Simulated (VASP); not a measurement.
The system is SiC, a slab with vacuum.

```
Si C
1.0
     3.07845    0.00000    0.00000
    -1.53922    2.66601    0.00000
     0.00000    0.00000   24.60000
Si C
1 1
Direct
  0.33333 0.66667 0.33333
  0.66667 0.33333 0.33333
```

Base run:

| Quantity | Value |
| --- | --- |
| Program | VASP 6.6.1 |
| Functional | PBE |
| Potentials or basis | VASP PAW PBE potentials, release 64 (Si, C) |
| Cutoff | 520 eV |
| k mesh | 6 × 6 × 1 |
| Occupations | gaussian, width 0.01 eV |
| Spin | no spin polarisation |

Its results: band gap on the k mesh 2.57 eV (least direct gap 2.61 eV).

Question: The run is repeated on the same cell with these changes: functional from PBE to LDA; potentials or basis from VASP PAW PBE potentials, release 64 (Si, C) to VASP PAW LDA potentials, release 64 (Si, C). What comes out?

Answer: Band gap on the k mesh 2.49 eV (least direct gap 2.55 eV).

A k mesh can miss the band edges.

Wall time of the runs with 2 atoms in the input: LDA single point, 26 s; PBE single point, 30 s. They ran on one MPI rank of Intel Xeon 8481C. Launch command: `mpirun -np 1 vasp_std > vasp.out`. This isn't a like-for-like benchmark. The hosts were shared with other jobs.
